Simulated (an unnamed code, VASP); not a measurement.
Two plane-wave programs on BP

The input POSCAR:

```
BP
1.0
    0.0000000000      2.2690000000      2.2690000000
    2.2690000000      0.0000000000      2.2690000000
    2.2690000000      2.2690000000      0.0000000000
B P
1 1
Direct
    0.0000000000      0.0000000000      0.0000000000
    0.2500000000      0.2500000000      0.2500000000
```

Contents of INCAR.step1:

```
PREC     = Accurate       # precision mode
ENCUT    = 550            # plane-wave cutoff, eV
ISMEAR   = 0              # smearing method
SIGMA    = 0.1            # smearing width, eV
LREAL    = F              # projectors in reciprocal space
LASPH    = T              # aspherical terms in the spheres
NELM     = 120            # most SCF steps
NBANDS   = 11             # bands
GGA      = PE             # functional
ALGO     = Normal         # electronic algorithm
EDIFF    = 1E-5           # SCF threshold, eV
LWAVE    = T              # write WAVECAR
LCHARG   = F              # write CHGCAR
GGA_COMPAT= F
```

INCAR.step2

```
PREC     = Accurate       # precision mode
ENCUT    = 550            # plane-wave cutoff, eV
EDIFF    = 1E-6           # SCF threshold, eV
ISMEAR   = 0              # smearing method
SIGMA    = 0.1            # smearing width, eV
LREAL    = F              # projectors in reciprocal space
LASPH    = T              # aspherical terms in the spheres
NELM     = 120            # most SCF steps
ALGO     = Normal         # electronic algorithm
ISIF     = 2              # what is computed and relaxed
LWAVE    = F              # write WAVECAR
LCHARG   = F              # write CHGCAR
METAGGA  = R2SCAN         # meta-GGA
LMIXTAU  = T            
NBANDS   = 11             # bands
ISTART   = 1            
GGA_COMPAT= F
```

The input KPOINTS:

```
regular mesh
0
Gamma
  6 6 6
```

Input for the unnamed code:

```yaml
crystal:
  lattice:
    - [0.0, 2.269, 2.269]
    - [2.269, 0.0, 2.269]
    - [2.269, 2.269, 0.0]
  atoms:
    - { symbol: B, position: [0.0, 0.0, 0.0] }
    - { symbol: P, position: [0.25, 0.25, 0.25] }
basis:
  ecutwfc: 500
kpoints:
  mp_grid: { grid: [6, 6, 6] }
hamiltonian:
  xc: r2scan
scf:
  occupations: { method: gaussian, width: 0.1 }
output:
  forces: true
  stress: true
  eigenvalues: true
```

Alike in both runs: task single point; functional r2SCAN; k mesh 6 × 6 × 6; occupations gaussian, width 0.1 eV; no spin polarisation.

|  | VASP | unnamed code |
| --- | --- | --- |
| version | VASP 6.6.1 | unnamed code |
| potentials or method | VASP PAW PBE potentials, release 64 (B, P) | scalar-relativistic, plane waves, PAW |
| plane-wave cutoff (eV) | 550 | 500 |
| valence electrons in the cell | 8 | 8 |

```csv
,VASP,unnamed code,unnamed code less VASP
gap on the k mesh at the Fermi level (eV),1.54,1.50,-0.038
least direct gap on the mesh (eV),3.64,3.60,-0.041
pressure (GPa),-0.6,0.0,+0.51
```

VASP's potentials were made for PBE, not for r2SCAN.

Run times:

- unnamed code: 0.97 s of wall time on 1 thread of an Intel Xeon at 2.3 GHz, started by `dft run input.yaml --threads 1 --pin off --max-ram 3072MiB --backend cpu --events-out ev --progress --plain --runs-dir out`.

Each time is that of a single run on a host shared with other jobs, which can slow it. A run may also have computed things that aren't shown. The unnamed code was a development build.
